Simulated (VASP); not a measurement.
# KMg2Ti (P6_3/mmc) in VASP: notebook

The runs below take KMg2Ti through single point, relaxation of cell and atoms, with PBE.

All numbers are computed with VASP 6.6.1; they aren't measurements. Logs are shortened: lines on timing, memory, paths and dates and some standing lists are left out, and cuts for length are marked.

### Step 1. The cell of the first run

The structure is hexagonal, space group P6_3/mmc (No. 194). Conventional cell: a = 3.210 Å, b = 3.210 Å, c = 22.997 Å, α = 90.00°, β = 90.00°, γ = 120.00°. Within 4.2 Å of K (site symmetry -6m2) lie 6 K at 3.21 Å and 6 Mg at 3.80 Å. Within 4.0 Å of Mg (site symmetry 3m) lie 3 Ti at 3.06 Å and 6 Mg at 3.21 Å and 3 K at 3.80 Å. Ti (site symmetry -3m) has 6 Mg at 3.06 Å and 6 Ti at 3.21 Å within 4.0 Å.

### Step 2. Single point, PBE

INCAR

```
ALGO = Fast
EDIFF = 1E-7
ENCUT = 520
GGA = PE
ISIF = 2
ISMEAR = 0
LASPH = T
LCHARG = F
LREAL = F
LWAVE = F
NBANDS = 35
NELM = 100
PREC = Accurate
SIGMA = 0.1
```

KPOINTS

```
k-points
0
Gamma
  6 6 1
```

POSCAR

```
KMg2Ti
1.0
    3.2099422130      0.0000000000      0.0000000000
   -1.6049711065      2.7798915012      0.0000000000
    0.0000000000      0.0000000000     22.9968481299
K Mg Ti
2 4 2
Direct
    0.3333333333      0.6666666667      0.7500000000
    0.6666666667      0.3333333333      0.2500000000
    0.3333333333      0.6666666667      0.3942820687
    0.6666666667      0.3333333333      0.8942820687
    0.6666666667      0.3333333333      0.6057179313
    0.3333333333      0.6666666667      0.1057179313
    0.0000000000      0.0000000000      0.5000000000
    0.0000000000      0.0000000000      0.0000000000
```

Potentials or basis: VASP PAW PBE potentials, release 64 (K_sv, Mg, Ti_sv).

The run is started by

```console
> cat potpaw_PBE.64/K_sv/POTCAR potpaw_PBE.64/Mg/POTCAR potpaw_PBE.64/Ti_sv/POTCAR > POTCAR
> mpirun -np 1 vasp_std > vasp.out
```

OUTCAR:

```text
EDIFF = 1E-7
   ENCUT = 520
   GGA = PE
   ISIF = 2
   ISMEAR = 0
   LASPH = T
   LREAL = F
   NELM = 100
   PREC = Accurate

 ion  position               nearest neighbor table
   1  0.333  0.667  0.750-
   2  0.667  0.333  0.250-
   3  0.333  0.667  0.394-   7 3.06   7 3.06   7 3.06
   4  0.667  0.333  0.894-   8 3.06   8 3.06   8 3.06
   5  0.667  0.333  0.606-   7 3.06   7 3.06   7 3.06
   6  0.333  0.667  0.106-   8 3.06   8 3.06   8 3.06
   7  0.000  0.000  0.500-   3 3.06   5 3.06   5 3.06   3 3.06   5 3.06   3 3.06
   8  0.000  0.000  0.000-   4 3.06   6 3.06   4 3.06   6 3.06   4 3.06   6 3.06

  LATTYP: Found a hexagonal cell.
 ALAT       =     3.2099422130
 C/A-ratio  =     7.1642561155

  Lattice vectors:

 A1 = (   3.2099422130,   0.0000000000,   0.0000000000)
 A2 = (  -1.6049711065,   2.7798915012,   0.0000000000)
 A3 = (   0.0000000000,   0.0000000000,  22.9968481299)

Analysis of symmetry for initial positions (statically):
=====================================================================
 Subroutine PRICEL returns:
 Original cell was already a primitive cell.

 Routine SETGRP: Setting up the symmetry group for a
 hexagonal supercell.

 Subroutine GETGRP returns: Found 24 space group operations
 (whereof 12 operations were pure point group operations)
 out of a pool of 24 trial point group operations.

The static configuration has the point symmetry D_3d.
 The point group associated with its full space group is D_6h.

Analysis of symmetry for dynamics (positions and initial velocities):
=====================================================================
 Subroutine PRICEL returns:
 Original cell was already a primitive cell.

 Routine SETGRP: Setting up the symmetry group for a
 hexagonal supercell.

 Subroutine GETGRP returns: Found 24 space group operations
 (whereof 12 operations were pure point group operations)
 out of a pool of 24 trial point group operations.

The dynamic configuration has the point symmetry D_3d.
 The point group associated with its full space group is D_6h.

 Subroutine INISYM returns: Found 24 space group operations
 (whereof 12 operations are pure point group operations),
 and found     1 'primitive' translations

----------------------------------------------------------------------------------------

                                     Primitive cell

  volume of cell :     205.2076

  direct lattice vectors                    reciprocal lattice vectors
     3.209942213  0.000000000  0.000000000     0.311532088  0.179863135  0.000000000
    -1.604971107  2.779891501  0.000000000     0.000000000  0.359726270  0.000000000
     0.000000000  0.000000000 22.996848130     0.000000000  0.000000000  0.043484220

  length of vectors
     3.209942213  3.209942213 22.996848130     0.359726270  0.359726270  0.043484220

  position of ions in fractional coordinates (direct lattice)
     0.333333333  0.666666667  0.750000000
     0.666666667  0.333333333  0.250000000
     0.333333333  0.666666667  0.394282069
     0.666666667  0.333333333  0.894282069
     0.666666667  0.333333333  0.605717931
     0.333333333  0.666666667  0.105717931
     0.000000000  0.000000000  0.500000000
     0.000000000  0.000000000  0.000000000

  ion indices of the primitive-cell ions
   primitive index   ion index
                 1           1
                 2           2
                 3           3
                 4           4
                 5           5
                 6           6
                 7           7
                 8           8

----------------------------------------------------------------------------------------

 KPOINTS: k-points

Automatic generation of k-mesh.
 Grid dimensions read from file:
 generate k-points for:    6    6    1

 Generating k-lattice:

  Cartesian coordinates                     Fractional coordinates (reciprocal lattice)
     0.051922015  0.029977189  0.000000000     0.166666667 -0.000000000  0.000000000
     0.000000000  0.059954378  0.000000000     0.000000000  0.166666667  0.000000000
     0.000000000  0.000000000  0.043484220     0.000000000  0.000000000  1.000000000

  Length of vectors
     0.059954378  0.059954378  0.043484220

  Shift w.r.t. Gamma in fractional coordinates (k-lattice)
     0.000000000  0.000000000  0.000000000

 Subroutine IBZKPT returns following result:
 ===========================================

 Found      7 irreducible k-points:

 Following reciprocal coordinates:
            Coordinates               Weight
  0.000000  0.000000  0.000000      1.000000
  0.166667  0.000000  0.000000      6.000000
  0.333333  0.000000  0.000000      6.000000
  0.500000  0.000000  0.000000      3.000000
  0.166667  0.166667  0.000000      6.000000
  0.333333  0.166667  0.000000     12.000000
  0.333333  0.333333  0.000000      2.000000
   k-points           NKPTS =      7   k-points in BZ     NKDIM =      7   number of bands    NBANDS=     35
[... 50 lines left out ...]
 Gauss-broadening in eV      SIGMA  =   0.10
  energy-cutoff  :      520.00
  volume of cell :      205.21
 maximum number of plane-waves:      5592
 NGX is ok and might be reduce to    24

 number of electron      50.0000010 magnetization

 Free energy of the ion-electron system (eV)
  ---------------------------------------------------
  ext. energy  EPLUGINS =         0.00000000
  ---------------------------------------------------
  free energy    TOTEN  =       -20.46069095 eV

  energy without entropy =      -20.36395075  energy(sigma->0) =      -20.41232085

 E-fermi :   3.0316     XC(G=0):  -8.6974

 val. band max:        3.0313657799   @ k =   0.3333   0.1667   0.0000
 cond. band min:       3.0755801289   @ k =   0.1667   0.0000   0.0000
 fundamental gap:      0.0442143490
 Fermi energy:         3.0315733154

 k-point     1 :       0.0000    0.0000    0.0000
  band No.  band energies     occupation
      1     -54.0951      2.00000
      2     -54.0951      2.00000
      3     -30.3990      2.00000
      4     -30.3990      2.00000
      5     -30.1838      2.00000
      6     -30.1838      2.00000
[... 27 lines left out ...]
     34       4.7619      0.00000
     35       4.7619      0.00000

 k-point     2 :       0.1667    0.0000    0.0000
  band No.  band energies     occupation
      1     -54.0894      2.00000
      2     -54.0894      2.00000
      3     -30.3924      2.00000
      4     -30.3924      2.00000
      5     -30.2305      2.00000
      6     -30.2305      2.00000
[... 27 lines left out ...]
     34       4.6745      0.00000
     35       4.7027      0.00000

 k-point     3 :       0.3333    0.0000    0.0000
  band No.  band energies     occupation
      1     -54.0781      2.00000
      2     -54.0781      2.00000
      3     -30.3792      2.00000
      4     -30.3792      2.00000
      5     -30.3229      2.00000
      6     -30.3229      2.00000
[... 27 lines left out ...]
     34       5.0926      0.00000
     35       5.3726      0.00000

 k-point     4 :       0.5000    0.0000    0.0000
  band No.  band energies     occupation
      1     -54.0724      2.00000
      2     -54.0724      2.00000
      3     -30.3726      2.00000
      4     -30.3726      2.00000
      5     -30.3686      2.00000
      6     -30.3686      2.00000
[... 27 lines left out ...]
     34       4.6905      0.00000
     35       5.0058      0.00000

 k-point     5 :       0.1667    0.1667    0.0000
  band No.  band energies     occupation
      1     -54.0809      2.00000
      2     -54.0809      2.00000
      3     -30.3825      2.00000
      4     -30.3825      2.00000
      5     -30.2911      2.00000
      6     -30.2911      2.00000
[... 27 lines left out ...]
     34       4.9302      0.00000
     35       5.2990      0.00000

 k-point     6 :       0.3333    0.1667    0.0000
  band No.  band energies     occupation
      1     -54.0724      2.00000
      2     -54.0724      2.00000
      3     -30.3726      2.00000
      4     -30.3726      2.00000
      5     -30.3451      2.00000
      6     -30.3451      2.00000
[... 27 lines left out ...]
     34       5.3298      0.00000
     35       5.5518      0.00000

 k-point     7 :       0.3333    0.3333    0.0000
  band No.  band energies     occupation
      1     -54.0696      2.00000
      2     -54.0696      2.00000
      3     -30.3693      2.00000
      4     -30.3693      2.00000
      5     -30.3131      2.00000
      6     -30.3131      2.00000
[... 27 lines left out ...]
     34       5.0904      0.00000
     35       5.2156      0.00000

------------------------ aborting loop because EDIFF is reached ----------------------------------------

  FORCE on cell =-STRESS in cart. coord.  units (eV):
  Direction    XX          YY          ZZ          XY          YZ          ZX
  --------------------------------------------------------------------------------------
  -------------------------------------------------------------------------------------
  Total        0.3516172      0.3516172     -0.1082917     -0.0000000      0.0000000      0.0000000
  in kB        2.7452842      2.7452842     -0.8454976     -0.0000000      0.0000000      0.0000000
  external PRESSURE =       1.5483570 kB  Pullay stress =       0.0000000 kB

 VOLUME and BASIS-vectors are now :
 -----------------------------------------------------------------------------
  energy-cutoff  :      520.00
  volume of cell :      205.21
      direct lattice vectors                 reciprocal lattice vectors
     3.209942213  0.000000000  0.000000000     0.311532088  0.179863135  0.000000000
    -1.604971107  2.779891501  0.000000000     0.000000000  0.359726270  0.000000000
     0.000000000  0.000000000 22.996848130     0.000000000  0.000000000  0.043484220

 POSITION                                       TOTAL-FORCE (eV/Angst)
 -----------------------------------------------------------------------------------
     -0.00000      1.85326     17.24764        -0.000000      0.000000      0.000000
      1.60497      0.92663      5.74921         0.000000     -0.000000      0.000000
     -0.00000      1.85326      9.06724         0.000000     -0.000000      0.002941
      1.60497      0.92663     20.56567         0.000000      0.000000      0.002941
      1.60497      0.92663     13.92960        -0.000000      0.000000     -0.002941
     -0.00000      1.85326      2.43118         0.000000     -0.000000     -0.002941
      0.00000      0.00000     11.49842         0.000000     -0.000000      0.000000
      0.00000      0.00000      0.00000         0.000000     -0.000000      0.000000
 -----------------------------------------------------------------------------------
    total drift:                               -0.000000      0.000000     -0.000000

  FREE ENERGIE OF THE ION-ELECTRON SYSTEM (eV)
  ---------------------------------------------------
  free  energy   TOTEN  =       -20.4606909526 eV

  energy  without entropy=      -20.3639507481  energy(sigma->0) =      -20.41232085
```

Wall time 3.6 min (1 thread of Intel Xeon 6975P-C (Granite Rapids), shared host); peak memory 0.34 GiB.

Results:

| Item | Value |
| --- | --- |
| Free energy | -20.4607 eV |
| Pressure | 0.2 GPa |
| Band gap on the k mesh | zero (bands 25 and 26 overlap by 0.41 eV) |

Forces on the atoms (eV/Å):
```
K    0.000  0.000  0.000
K    0.000  0.000  0.000
Mg   0.000  0.000  0.003
Mg   0.000  0.000  0.003
Mg   0.000  0.000 -0.003
Mg   0.000  0.000 -0.003
Ti   0.000  0.000  0.000
Ti   0.000  0.000  0.000
```

Caveat: the k points lie up to 0.38 Å⁻¹ apart.

### Step 3. Single point, PBE

This run uses another cell than the first one, of 20.74 Å³/atom.

INCAR

```
PREC = Accurate
ENCUT = 520
EDIFF = 1E-6
ISMEAR = 0
SIGMA = 0.1
LREAL = False
LASPH = True
NELM = 100
ALGO = Fast
ISIF = 2
LWAVE = False
LCHARG = True
GGA = PE
LELF = True
LVHAR = True
NBANDS = 35
```

KPOINTS

```
Automatic mesh
0
Gamma
  6 6 2
```

POSCAR

```
KMg2Ti
1.0
    3.4981444508      0.0000000000      0.0000000000
   -1.7490722254      3.0294819604      0.0000000000
    0.0000000000      0.0000000000     15.6560311083
K Mg Ti
2 4 2
Direct
    0.3333333333      0.6666666667      0.7500000000
    0.6666666667      0.3333333333      0.2500000000
    0.3333333333      0.6666666667      0.4140000000
    0.6666666667      0.3333333333      0.9140000000
    0.6666666667      0.3333333333      0.5860000000
    0.3333333333      0.6666666667      0.0860000000
    0.0000000000      0.0000000000      0.5000000000
    0.0000000000      0.0000000000      0.0000000000
```

Potentials or basis: VASP PAW PBE potentials, release 64 (K_sv, Mg, Ti_sv).

The run is started by

```console
> cat potpaw_PBE.64/K_sv/POTCAR potpaw_PBE.64/Mg/POTCAR potpaw_PBE.64/Ti_sv/POTCAR > POTCAR
> mpirun -np 1 vasp_std > vasp.out
```

It took 4.6 min on 1 thread of Intel Xeon 6975P-C (Granite Rapids), shared host; peak memory 0.35 GiB.

Results (log left out):

```
Free energy            : -13.9959 eV
Pressure               : 20.3 GPa
Largest force          : 2.613 eV/Å
Band gap on the k mesh : zero (bands 25 and 26 overlap by 1.21 eV)
```

Forces in eV/Å, atoms in the order of the input:
```
K    0.000  0.000  0.000
K    0.000  0.000  0.000
Mg   0.000  0.000 -2.613
Mg   0.000  0.000 -2.613
Mg   0.000  0.000  2.613
Mg   0.000  0.000  2.613
Ti   0.000  0.000  0.000
Ti   0.000  0.000  0.000
```

Stress tensor (GPa, compression positive):
```
18.82  0.00  0.00
 0.00 18.82  0.00
 0.00  0.00 23.35
```

Levels at points of the mesh, in eV from the Fermi level:
```csv
k point,band 22,band 23,band 24,band 25,band 26,band 27
"(0.00, 0.00, 0.00)",-1.61,0.09,0.09,0.09,0.09,0.14
"(0.50, 0.00, 0.00)",-1.70,-0.72,-0.65,-0.56,-0.24,0.58
"(0.00, 0.00, 0.50)",-2.05,0.09,0.09,0.09,0.09,0.18
"(0.50, 0.00, 0.50)",-1.78,-0.71,-0.71,-0.37,-0.37,0.59
```

Caveat: the cell stands under pressure; forces of over 1 eV/Å act on the atoms, so gaps and moduli don't describe the material at rest.

### Step 4. Relaxation of cell and atoms, PBE

INCAR

```
SYSTEM = KMg2Ti
PREC = Accurate
ENCUT = 600
EDIFF = 1E-6
ISMEAR = 0
SIGMA = 0.1
LREAL = .False.
LASPH = .True.
NELM = 80
ALGO = Fast
ISIF = 3
LWAVE = .False.
LCHARG = .False.
GGA = PE
IBRION = 2
NSW = 100
EDIFFG = -0.01
```

KPOINTS

```
regular mesh
0
Gamma
  12 12 2
  0 0 0
```

POSCAR

```
KMg2Ti
1.0
    3.2099422130      0.0000000000      0.0000000000
   -1.6049711065      2.7798915012      0.0000000000
    0.0000000000      0.0000000000     22.9968481299
K Mg Ti
2 4 2
Direct
    0.3333333333      0.6666666667      0.7500000000
    0.6666666667      0.3333333333      0.2500000000
    0.3333333333      0.6666666667      0.3942820687
    0.6666666667      0.3333333333      0.8942820687
    0.6666666667      0.3333333333      0.6057179313
    0.3333333333      0.6666666667      0.1057179313
    0.0000000000      0.0000000000      0.5000000000
    0.0000000000      0.0000000000      0.0000000000
```

The run is started by

```console
> cat potpaw_PBE.64/K_sv/POTCAR potpaw_PBE.64/Mg/POTCAR potpaw_PBE.64/Ti_sv/POTCAR > POTCAR
> mpirun -np 1 vasp_std > vasp.out
```

It took 35 min on 1 thread of Intel Xeon 6975P-C (Granite Rapids), shared host; peak memory 0.62 GiB.

The run converged. Its results:

```
Free energy                           : -20.4804 eV
Relaxed volume                        : 25.85 Å³/atom
Relaxed cell                          : a = 3.225 Å, b = 3.225 Å, c = 22.955 Å, α = 90.00°, β = 90.00°, γ = 120.00°
Space group after relaxing (to 0.1 Å) : P6_3/mmc (No. 194)
Energy gained by relaxing             : 0.2 meV/atom
Ionic steps                           : 9
Pressure after relaxing               : 0.0 GPa
Largest force after relaxing          : 0.009 eV/Å
Band gap on the k mesh                : zero (bands 25 and 26 overlap by 0.52 eV)
```

Forces on the atoms (eV/Å):
```
K    0.000  0.000  0.000
K    0.000  0.000  0.000
Mg   0.000  0.000  0.009
Mg   0.000  0.000  0.009
Mg   0.000  0.000 -0.009
Mg   0.000  0.000 -0.009
Ti   0.000  0.000  0.000
Ti   0.000  0.000  0.000
```

Step by step:
```
step  energy change (eV)  largest force (eV/Å)  pressure (GPa)  volume (Å³)
   1              0.0000                0.0001            0.22       205.21
   2             -0.0011                0.0129            0.05       206.25
   3             -0.0013                0.0200           -0.04       206.82
   4             -0.0015                0.0167           -0.02       206.81
   5             -0.0016                0.0149            0.00       206.80
   6             -0.0016                0.0109            0.01       206.79
   7             -0.0016                0.0127           -0.01       206.79
   8             -0.0016                0.0124            0.00       206.79
   9             -0.0017                0.0093           -0.01       206.81
```

Final structure:
```
K Mg Ti
1.0
     3.22540    0.00000    0.00000
    -1.61270    2.79328    0.00000
     0.00000    0.00000   22.95510
K Mg Ti
2 4 2
Direct
  0.33333 0.66667 0.75000
  0.66667 0.33333 0.25000
  0.33333 0.66667 0.39444
  0.66667 0.33333 0.89444
  0.66667 0.33333 0.60556
  0.33333 0.66667 0.10556
  0.00000 0.00000 0.50000
  0.00000 0.00000 0.00000
```

Levels at points of the mesh, in eV from the Fermi level:
| k point | band 23 | band 24 | band 25 | band 26 | band 27 | band 28 |
| --- | --- | --- | --- | --- | --- | --- |
| (0.00, 0.00, 0.00) | -1.88 | -0.99 | -0.50 | -0.14 | 0.82 | 0.89 |
| (0.50, 0.00, 0.00) | -0.51 | -0.43 | -0.36 | -0.31 | 0.54 | 0.71 |
| (0.00, 0.00, 0.50) | -1.45 | -1.45 | -0.25 | -0.25 | 0.89 | 0.89 |
| (0.50, 0.00, 0.50) | -0.47 | -0.47 | -0.34 | -0.34 | 0.66 | 0.66 |

### Step 5. Summary

| task | cell | k mesh | cutoff (eV) | gap on the mesh (eV) | pressure (GPa) | largest force (eV/Å) |
| --- | --- | --- | --- | --- | --- | --- |
| single point | a = 3.210, b = 3.210, c = 22.997 Å, angles 90.0, 90.0, 120.0°, 8 atoms, atomic positions A | 6 × 6 × 1 | 520 | none | 0.2 | - |
| single point | a = 3.498, b = 3.498, c = 15.656 Å, angles 90.0, 90.0, 120.0°, 8 atoms, atomic positions B | 6 × 6 × 2 | 520 | none | 20.3 | 2.61 |
| relaxation of cell and atoms | relaxed from a = 3.210, b = 3.210, c = 22.997 Å, angles 90.0, 90.0, 120.0°, 8 atoms, atomic positions A | 12 × 12 × 2 | 600 | none | 0.0 | 0.01 |

Alike in all rows: level PBE; potentials or basis VASP PAW PBE potentials, release 64 (K_sv, Mg, Ti_sv); no spin polarisation; smearing gaussian 0.1 eV.

Caveats: some runs use coarse meshes; the cell stands under pressure (at least some runs); forces of over 1 eV/Å act on the atoms, so gaps and moduli don't describe the material at rest (at least some runs).

Total energies depend on the potentials used, so only differences within one code and one set of settings carry meaning.

The gap in the log of VASP goes by the Fermi energy; the results here count the filled bands.